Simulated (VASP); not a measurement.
Wanted: the native input for a VASP 6.6.1 run.

* Task: dielectric tensor
* Functional: r2SCAN
* Potentials or basis: VASP PAW PBE potentials, release 64 (Mg, F)
* Cutoff: 580 eV
* k mesh: 4 × 4 × 8
* Occupations: gaussian, width 0.01 eV
* Spin: no spin polarisation
* Dipole correction: no
* Further INCAR settings: ALGO = Normal; EDIFF = 1e-08

The structure of MgF2 lies in POSCAR:

```
MgF2
1.0
    4.6220159946      0.0000000000      0.0000000000
    0.0000000000      4.6220159946      0.0000000000
    0.0000000000      0.0000000000      3.0156506419
Mg F
2 4
Direct
    0.0000000000      0.0000000000      0.0000000000
    0.5000000000      0.5000000000      0.5000000000
    0.3024930229      0.3024930229      0.0000000000
    0.1975069771      0.8024930229      0.5000000000
    0.8024930229      0.1975069771      0.5000000000
    0.6975069771      0.6975069771      0.0000000000
```

This cell differs from its parent crystal: uniaxial z strain -1.0%.

These files were run (other wordings do the same):

INCAR

```
SYSTEM = MgF2
  ALGO = Normal
  EDIFF = 1E-8
  ENCUT = 580
  GGA_COMPAT = .False.
  ISIF = 2
  ISMEAR = 0
  LASPH = .True.
  LCALCEPS = .True.
  LCHARG = .False.
  LMIXTAU = .True.
  LREAL = .False.
  LWAVE = .False.
  METAGGA = R2SCAN
  NELM = 120
  PREC = Accurate
  SIGMA = 0.01
```

KPOINTS

```
k-points
0
Gamma
  4 4 8
  0 0 0
```

Potentials or basis: VASP PAW PBE potentials, release 64 (Mg, F).

The run is started by

```console
$ cat potpaw_PBE.64/Mg/POTCAR potpaw_PBE.64/F/POTCAR > POTCAR
$ mpirun -np 1 vasp_std > vasp.out
```

It gave:

```yaml
Band_gap_on_the_k_mesh: 8.12 eV
Electronic_dielectric_tensor_diagonal: 1.90, 1.90, 1.93
Born_charges_mean_of_the_diagonal: Mg +1.99; F -1.00 e
```

Caveat: the cell differs from its parent crystal (uniaxial z strain -1.0%); the structure was generated, so it needn't be the stable form of MgF2.

Run time: 12 min on 1 thread of Intel(R) Xeon(R) 6975P-C (Granite Rapids), on a shared host, peak memory 0.4 GiB.
